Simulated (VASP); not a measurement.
# Al3BP4 (I-42m) in VASP: single point with PBE

Aim: the single point of Al3BP4 with PBE.

All numbers are computed with VASP 6.6.1; they aren't measurements. Logs are shortened: lines on timing, memory, paths and dates and some standing lists are left out, and cuts for length are marked.

## 1. The cell of the first run

It takes space group I-42m (No. 121, tetragonal). Conventional cell: a = 6.226 Å, b = 6.226 Å, c = 6.197 Å, α = 90.00°, β = 90.00°, γ = 90.00°. Within 3.4 Å of Al (site symmetry 222) lie 8 P at 2.55 to 3.00 Å and 4 Al at 3.10 to 3.11 Å and 2 B at 3.11 Å. Al (site symmetry -42m) has 8 P at 2.53 to 3.01 Å and 2 B at 3.10 Å and 4 Al at 3.11 Å within 3.3 Å. Within 2.6 Å of B (site symmetry -42m) lie 4 P at 1.98 Å. P (site symmetry m) has 1 B at 1.98 Å and 3 Al at 2.53 to 2.55 Å within 2.6 Å.

The cell was generated, and may not be a known phase.

## 2. Single point, PBE

Input file INCAR:

```
ALGO = Normal
EDIFF = 1E-6
ENCUT = 500
GGA = PE
GGA_COMPAT = F
ISIF = 2
ISMEAR = 0
LASPH = T
LCHARG = F
LREAL = F
LWAVE = F
NBANDS = 26
NELM = 120
PREC = Accurate
SIGMA = 0.2
```

Input file KPOINTS:

```
k-points
0
Gamma
  4 4 4
```

Input file POSCAR:

```
Al3BP4
1.0
   -3.1132039886      3.1132039886      3.0986213093
    3.1132039886     -3.1132039886      3.0986213093
    3.1132039886      3.1132039886     -3.0986213093
Al B P
3 1 4
Direct
    0.5000000000      0.0000000000      0.5000000000
    0.0000000000      0.5000000000      0.5000000000
    0.5000000000      0.5000000000      0.0000000000
    0.0000000000      0.0000000000      0.0000000000
    0.3690100302      0.3690100302      0.3674980036
    0.0015120267      0.0015120267      0.6325019964
    0.6309899698      0.9984879733      0.0000000000
    0.9984879733      0.6309899698      0.0000000000
```

Potentials or basis: VASP PAW PBE potentials, release 64 (Al, B, P).

Launch:

```sh
$ cat potpaw_PBE.64/Al/POTCAR potpaw_PBE.64/B/POTCAR potpaw_PBE.64/P/POTCAR > POTCAR
$ mpirun -np 1 vasp_std > vasp.out
```

OUTCAR:

```text
EDIFF = 1E-6
   ENCUT = 500
   GGA = PE
   ISIF = 2
   ISMEAR = 0
   LASPH = T
   LREAL = F
   NELM = 120
   PREC = Accurate

 ion  position               nearest neighbor table
   1  0.500  0.000  0.500-   5 2.55   7 2.55   8 2.55   6 2.55   6 3.00   7 3.00   8 3.00   5 3.00
                             2 3.10   2 3.10   3 3.11   3 3.11
   2  0.000  0.500  0.500-   5 2.55   8 2.55   7 2.55   6 2.55   6 3.00   8 3.00   7 3.00   5 3.00
                             1 3.10   1 3.10   3 3.11   3 3.11
   3  0.500  0.500  0.000-   7 2.53   8 2.53   6 2.53   5 2.53   5 3.01   6 3.01   7 3.01   8 3.01
                             2 3.11   1 3.11   1 3.11   2 3.11
   4  0.000  0.000  0.000-   7 1.98   8 1.98   5 1.98   6 1.98
   5  0.369  0.369  0.367-   4 1.98   3 2.53   1 2.55   2 2.55   2 3.00   1 3.00   3 3.01
   6  0.002  0.002  0.633-   4 1.98   3 2.53   2 2.55   1 2.55   1 3.00   2 3.00   3 3.01
   7  0.631  0.998  0.000-   4 1.98   3 2.53   2 2.55   1 2.55   1 3.00   2 3.00   3 3.01
   8  0.998  0.631  0.000-   4 1.98   3 2.53   1 2.55   2 2.55   2 3.00   1 3.00   3 3.01

  LATTYP: Found a body centered tetragonal cell.
 ALAT       =     6.2264079772
 C/A-ratio  =     0.9953158613

  Lattice vectors:

 A1 = (  -3.1132039886,   3.1132039886,   3.0986213093)
 A2 = (   3.1132039886,  -3.1132039886,   3.0986213093)
 A3 = (   3.1132039886,   3.1132039886,  -3.0986213093)

Analysis of symmetry for initial positions (statically):
=====================================================================
 Subroutine PRICEL returns:
 Original cell was already a primitive cell.

 Routine SETGRP: Setting up the symmetry group for a
 body centered tetragonal supercell.

 Subroutine GETGRP returns: Found  8 space group operations
 (whereof  8 operations were pure point group operations)
 out of a pool of 16 trial point group operations.

The static configuration has the point symmetry D_2d.

Analysis of symmetry for dynamics (positions and initial velocities):
=====================================================================
 Subroutine PRICEL returns:
 Original cell was already a primitive cell.

 Routine SETGRP: Setting up the symmetry group for a
 body centered tetragonal supercell.

 Subroutine GETGRP returns: Found  8 space group operations
 (whereof  8 operations were pure point group operations)
 out of a pool of 16 trial point group operations.

The dynamic configuration has the point symmetry D_2d.

 Subroutine INISYM returns: Found  8 space group operations
 (whereof  8 operations are pure point group operations),
 and found     1 'primitive' translations

----------------------------------------------------------------------------------------

                                     Primitive cell

  volume of cell :     120.1278

  direct lattice vectors                    reciprocal lattice vectors
    -3.113203989  3.113203989  3.098621309     0.000000000  0.160606244  0.161362087
     3.113203989 -3.113203989  3.098621309     0.160606244  0.000000000  0.161362087
     3.113203989  3.113203989 -3.098621309     0.160606244  0.160606244  0.000000000

  length of vectors
     5.383821335  5.383821335  5.383821335     0.227666617  0.227666617  0.227131529

  position of ions in fractional coordinates (direct lattice)
     0.500000000  0.000000000  0.500000000
     0.000000000  0.500000000  0.500000000
     0.500000000  0.500000000  0.000000000
     0.000000000  0.000000000  0.000000000
     0.369010030  0.369010030  0.367498004
     0.001512027  0.001512027  0.632501996
     0.630989970  0.998487973  0.000000000
     0.998487973  0.630989970  0.000000000

  ion indices of the primitive-cell ions
   primitive index   ion index
                 1           1
                 2           2
                 3           3
                 4           4
                 5           5
                 6           6
                 7           7
                 8           8

----------------------------------------------------------------------------------------

 KPOINTS: k-points

Automatic generation of k-mesh.
 Grid dimensions read from file:
 generate k-points for:    4    4    4

 Generating k-lattice:

  Cartesian coordinates                     Fractional coordinates (reciprocal lattice)
     0.000000000  0.040151561  0.040340522     0.250000000 -0.000000000  0.000000000
     0.040151561  0.000000000  0.040340522    -0.000000000  0.250000000  0.000000000
     0.040151561  0.040151561  0.000000000     0.000000000  0.000000000  0.250000000

  Length of vectors
     0.056916654  0.056916654  0.056782882

  Shift w.r.t. Gamma in fractional coordinates (k-lattice)
     0.000000000  0.000000000  0.000000000

 Subroutine IBZKPT returns following result:
 ===========================================

 Found     13 irreducible k-points:

 Following reciprocal coordinates:
            Coordinates               Weight
  0.000000  0.000000  0.000000      1.000000
  0.250000  0.000000  0.000000      8.000000
  0.500000  0.000000  0.000000      4.000000
  0.250000  0.250000  0.000000      8.000000
  0.500000  0.250000  0.000000     16.000000
 -0.250000  0.250000  0.000000      4.000000
  0.500000  0.500000  0.000000      2.000000
  0.250000  0.250000  0.250000      2.000000
 -0.250000  0.250000  0.250000      4.000000
  0.500000  0.500000  0.250000      4.000000
 -0.250000  0.500000  0.250000      8.000000
 -0.250000 -0.250000  0.250000      2.000000
  0.500000  0.500000  0.500000      1.000000
   k-points           NKPTS =     13   k-points in BZ     NKDIM =     13   number of bands    NBANDS=     26
   number of dos      NEDOS =    301   number of ions     NIONS =      8
   total plane-waves  NPLWV =  64000
   dimension x,y,z NGX =    40 NGY =   40 NGZ =   40
   dimension x,y,z NGXF=    80 NGYF=   80 NGZF=   80
   ions per type =               3   1   4
   NGX,Y,Z   is equivalent  to a cutoff of  12.35, 12.35, 12.35 a.u.
   NGXF,Y,Z  is equivalent  to a cutoff of  24.70, 24.70, 24.70 a.u.
 SYSTEM =  unknown system
   PREC   = accura    normal or accurate (medium, high low for compatibility)
   ISTART =      0    job   : 0-new  1-cont  2-samecut
   ICHARG =      2    charge: 1-file 2-atom 10-const
   ISPIN  =      1    spin polarized calculation?
   LNONCOLLINEAR =      F non collinear calculations
   LSORBIT =      F    spin-orbit coupling
   LASPH  =      T    aspherical Exc in radial PAW
   ENCUT  =  500.0 eV  36.75 Ry    6.06 a.u.   9.82  9.82  9.82*2*pi/ulx,y,z
   NELM   =    120;   NELMIN=  2; NELMDL= -5     # of ELM steps
   EDIFF  = 0.1E-05   stopping-criterion for ELM
   LREAL  =      F    real-space projection
   EDIFFG = 0.1E-04   stopping-criterion for IOM
   NSW    =      0    number of steps for IOM
   IBRION =     -1    ionic relax: 0-MD 1-quasi-New 2-CG
   NFREE  =      0    steps in history (QN), initial steepest desc. (CG)
   ISIF   =      2    stress and relaxation
   ISYM   =      2    0-nonsym 1-usesym 2-fastsym
   POTIM  = 0.5000    time-step for ionic-motion
   TEBEG  =    0.0;   TEEND  =   0.0 temperature during run
   PSTRESS=    0.0 pullay stress
   NELECT =      32.0000    total number of electrons
   NUPDOWN=      -1.0000    fix difference up-down
   EMIN   =  10.00;   EMAX   =-10.00  energy-range for DOS
   EFERMI =   0.00;   METHOD = LEGACY
   ISMEAR =     0;   SIGMA  =   0.20  broadening in eV -4-tet -1-fermi 0-gaus
   EFERMI_NEDOS =   21; number of points for ismear=-14 and -15
   IALGO  =     38    algorithm
   IMIX   =      4    mixing-type and parameters
     AMIX     =   0.40;   BMIX     =  1.00
     AMIX_MAG =   1.60;   BMIX_MAG =  1.00
  volume/ion in A,a.u.               =      15.02       101.33
  Fermi-wavevector in a.u.,A,eV,Ry     =   1.053360  1.990562 15.096588  1.109568
  Thomas-Fermi vector in A             =   2.188479
   LORBIT       =      0    0 simple, 1 ext, 2 COOP (PROOUT), +10 PAW based schemes
   GGA     = PE    functional components
   LHFCALC =     F    Hartree Fock is set to
   AEXX    =    0.0000 exact exchange contribution
   IVDW    =     0    specifies the selected vdW correction
   LEPSILON=     F    determine dielectric tensor
   LRPA    =     F    only Hartree local field effects (RPA)
 non-spin polarized calculation
 Gauss-broadening in eV      SIGMA  =   0.20
  energy-cutoff  :      500.00
  volume of cell :      120.13
 maximum number of plane-waves:      3076
   NGX = 19   NGY = 19   NGZ = 19

 number of electron      32.0000000 magnetization

 Free energy of the ion-electron system (eV)
  ---------------------------------------------------
  ext. energy  EPLUGINS =         0.00000000
  ---------------------------------------------------
  free energy    TOTEN  =       -39.48532521 eV

  energy without entropy =      -39.44883394  energy(sigma->0) =      -39.46707958

 E-fermi :   8.2578     XC(G=0): -10.6374

 val. band max:        8.1007104761   @ k =   0.5000   0.5000   0.2500
 cond. band min:       8.3332772566   @ k =  -0.2500   0.2500   0.2500
 fundamental gap:      0.2325667806
 Fermi energy:         8.2578485736

 k-point     1 :       0.0000    0.0000    0.0000
  band No.  band energies     occupation
      1      -6.1764      2.00000
      2      -1.7894      2.00000
      3      -1.7584      2.00000
      4      -1.7584      2.00000
      5       0.6414      2.00000
      6       2.2326      2.00000
[... 18 lines left out ...]
     25      14.2551      0.00000
     26      14.7052      0.00000

 k-point     2 :       0.2500    0.0000    0.0000
  band No.  band energies     occupation
      1      -5.7964      2.00000
      2      -2.7439      2.00000
      3      -2.1684      2.00000
      4      -1.9107      2.00000
      5       0.6975      2.00000
      6       1.5062      2.00000
[... 18 lines left out ...]
     25      13.5272      0.00000
     26      13.8466      0.00000

 k-point     3 :       0.5000    0.0000    0.0000
  band No.  band energies     occupation
      1      -5.0570      2.00000
      2      -3.9785      2.00000
      3      -2.4422      2.00000
      4      -2.0375      2.00000
      5       0.4388      2.00000
      6       1.1253      2.00000
[... 18 lines left out ...]
     25      13.0904      0.00000
     26      13.3134      0.00000

 k-point     4 :       0.2500    0.2500    0.0000
  band No.  band energies     occupation
      1      -5.1419      2.00000
      2      -3.4836      2.00000
      3      -2.9822      2.00000
      4      -2.1696      2.00000
      5       0.9352      2.00000
      6       1.5506      2.00000
[... 18 lines left out ...]
     25      13.6067      0.00000
     26      13.7646      0.00000

 k-point     5 :       0.5000    0.2500    0.0000
  band No.  band energies     occupation
      1      -5.1469      2.00000
      2      -3.4740      2.00000
      3      -2.9907      2.00000
      4      -2.1590      2.00000
      5       0.9398      2.00000
      6       1.5561      2.00000
[... 18 lines left out ...]
     25      13.6397      0.00000
     26      13.8137      0.00000

 k-point     6 :      -0.2500    0.2500    0.0000
  band No.  band energies     occupation
      1      -5.7985      2.00000
      2      -2.7449      2.00000
      3      -2.1779      2.00000
      4      -1.8905      2.00000
      5       0.6987      2.00000
      6       1.5241      2.00000
[... 108 lines left out ...]
 k-point    10 :       0.5000    0.5000    0.2500
  band No.  band energies     occupation
      1      -4.7422      2.00000
      2      -3.6801      2.00000
      3      -2.9485      2.00000
      4      -2.4966      2.00000
      5       0.4169      2.00000
      6       0.9726      2.00000
[... 18 lines left out ...]
     25      12.8269      0.00000
     26      13.4487      0.00000

 k-point    11 :      -0.2500    0.5000    0.2500
  band No.  band energies     occupation
      1      -4.7346      2.00000
      2      -3.6810      2.00000
      3      -2.9508      2.00000
      4      -2.5138      2.00000
      5       0.4332      2.00000
      6       0.9863      2.00000
[... 18 lines left out ...]
     25      12.8544      0.00000
     26      13.4237      0.00000

 k-point    12 :      -0.2500   -0.2500    0.2500
  band No.  band energies     occupation
      1      -5.4264      2.00000
      2      -2.6430      2.00000
      3      -2.6430      2.00000
      4      -2.6169      2.00000
      5       0.6764      2.00000
      6       1.1236      2.00000
[... 18 lines left out ...]
     25      13.2677      0.00000
     26      13.8680      0.00000

 k-point    13 :       0.5000    0.5000    0.5000
  band No.  band energies     occupation
      1      -4.1530      2.00000
      2      -3.2670      2.00000
      3      -3.2670      2.00000
      4      -3.2625      2.00000
      5      -0.2283      2.00000
      6      -0.2189      2.00000
[... 18 lines left out ...]
     25      12.8388      0.00000
     26      13.3720      0.00000

------------------------ aborting loop because EDIFF is reached ----------------------------------------

  FORCE on cell =-STRESS in cart. coord.  units (eV):
  Direction    XX          YY          ZZ          XY          YZ          ZX
  --------------------------------------------------------------------------------------
  -------------------------------------------------------------------------------------
  Total       -0.2958329     -0.2958329     -0.2480579      0.0000000      0.0000000      0.0000000
  in kB       -3.9456035     -3.9456035     -3.3084155      0.0000000      0.0000000      0.0000000
  external PRESSURE =      -3.7332075 kB  Pullay stress =       0.0000000 kB

 VOLUME and BASIS-vectors are now :
 -----------------------------------------------------------------------------
  energy-cutoff  :      500.00
  volume of cell :      120.13
      direct lattice vectors                 reciprocal lattice vectors
    -3.113203989  3.113203989  3.098621309     0.000000000  0.160606244  0.161362087
     3.113203989 -3.113203989  3.098621309     0.160606244  0.000000000  0.161362087
     3.113203989  3.113203989 -3.098621309     0.160606244  0.160606244  0.000000000

 POSITION                                       TOTAL-FORCE (eV/Angst)
 -----------------------------------------------------------------------------------
      0.00000      3.11320      0.00000         0.000000     -0.000000      0.000000
      3.11320      0.00000      0.00000         0.000000     -0.000000      0.000000
      0.00000      0.00000      3.09862         0.000000     -0.000000      0.000000
      0.00000      0.00000      0.00000         0.000000     -0.000000      0.000000
      1.14410      1.14410      1.14811         0.028318      0.028318      0.003643
      1.96911      1.96911     -1.95051        -0.028318     -0.028318      0.003643
      1.14410     -1.14410      5.04914         0.028318     -0.028318     -0.003643
     -1.14410      1.14410      5.04914        -0.028318      0.028318     -0.003643
 -----------------------------------------------------------------------------------
    total drift:                               -0.000002     -0.000002     -0.000003

  FREE ENERGIE OF THE ION-ELECTRON SYSTEM (eV)
  ---------------------------------------------------
  free  energy   TOTEN  =       -39.4853252139 eV

  energy  without entropy=      -39.4488339442  energy(sigma->0) =      -39.46707958
```

Wall time 33 s (1 thread of Intel Xeon 8481C, shared host); peak memory 0.24 GiB.

Results:

- Free energy: -39.4853 eV
- Pressure: -0.4 GPa
- Largest force: 0.040 eV/Å
- Band gap on the k mesh: zero (bands 16 and 17 overlap by 0.39 eV)

Forces on the atoms (eV/Å):
```
Al   0.000  0.000  0.000
Al   0.000  0.000  0.000
Al   0.000  0.000  0.000
B    0.000  0.000  0.000
P    0.028  0.028  0.004
P   -0.028 -0.028  0.004
P    0.028 -0.028 -0.004
P   -0.028  0.028 -0.004
```

Caveat: semilocal functionals underestimate gaps, and a narrow one can read as zero.

The gap in the log of VASP goes by the Fermi energy; the results here count the filled bands.